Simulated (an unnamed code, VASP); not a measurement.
## Two plane-wave programs on Fe

Contents of INCAR:

```
PREC = Accurate
ENCUT = 600
EDIFF = 1E-6
ISMEAR = -1
SIGMA = 0.1
LREAL = False
LASPH = True
NELM = 120
ALGO = Normal
ISIF = 2
LWAVE = False
LCHARG = True
LELF = True
LVHAR = True
NBANDS = 10
GGA_COMPAT = False
```

The input KPOINTS:

```
Automatic mesh
0
Gamma
  16 16 16
```

POSCAR

```
Fe
1.0
   -1.3498227879      1.3498227879      1.3498227879
    1.3498227879     -1.3498227879      1.3498227879
    1.3498227879      1.3498227879     -1.3498227879
Fe
1
Direct
    0.0000000000      0.0000000000      0.0000000000
```

Input for the unnamed code:

```yaml
crystal:
  lattice:
    - [-1.3498227879, 1.3498227879, 1.3498227879]
    - [1.3498227879, -1.3498227879, 1.3498227879]
    - [1.3498227879, 1.3498227879, -1.3498227879]
  atoms:
    - { symbol: Fe, position: [0.0, 0.0, 0.0] }
hamiltonian:
  xc: lda
  pseudopotentials:
    kind: paw
    paw:
      Fe: "pseudopotentials/Fe.paw"
basis:
  ecutwfc: 600
  fft_grid_basis: typed
kpoints:
  mp_grid: { grid: [16, 16, 16], shift: [0, 0, 0] }
magnetization:
  spin_polarized: false
scf:
  occupations: { method: fermi_dirac, width: 0.1 }
  lower_state_search: "off"
output:
  stress: true
```

Alike in both runs: task single point; functional LDA; k mesh 16 × 16 × 16; occupations fermi-dirac, width 0.1 eV; no spin polarisation.

|  | VASP | unnamed code |
| --- | --- | --- |
| version | VASP 6.6.1 | unnamed code |
| potentials or method | VASP PAW LDA potentials, release 64 (Fe), cutoff 600 eV | plane waves (600 eV) with PAW, scalar-relativistic |
| valence electrons in the cell | 8 | 16 |

VASP gave:

* pressure (GPa): -0.2

Problem. Estimate the unnamed code's values.

Solution. Pressure (GPa): 0.0.

LDA's correlation is that of Perdew and Zunger in VASP and of Perdew and Wang (1992) in the unnamed code. VASP's potentials hold 8 valence electrons a cell and the unnamed code's 16, so a difference there can come from the potentials and not from the codes.

How long it took:

|  | unnamed code | VASP |
| --- | --- | --- |
| wall time | 0.83 s | not given |
| run on | 2 threads | 1 core |
| processor | Arm Neoverse V2 | Intel Xeon 6975P-C (Granite Rapids) |
| launch command | `dft run input.yaml --threads 2 --pin off --max-ram 5120MiB --backend cpu --events-out ev --progress --plain --runs-dir out` | `mpirun -np 1 vasp_std > vasp.out` |

Each time is that of a single run on a host shared with other jobs, which can slow it. A time includes anything else that the run computed. The unnamed code was a development build.
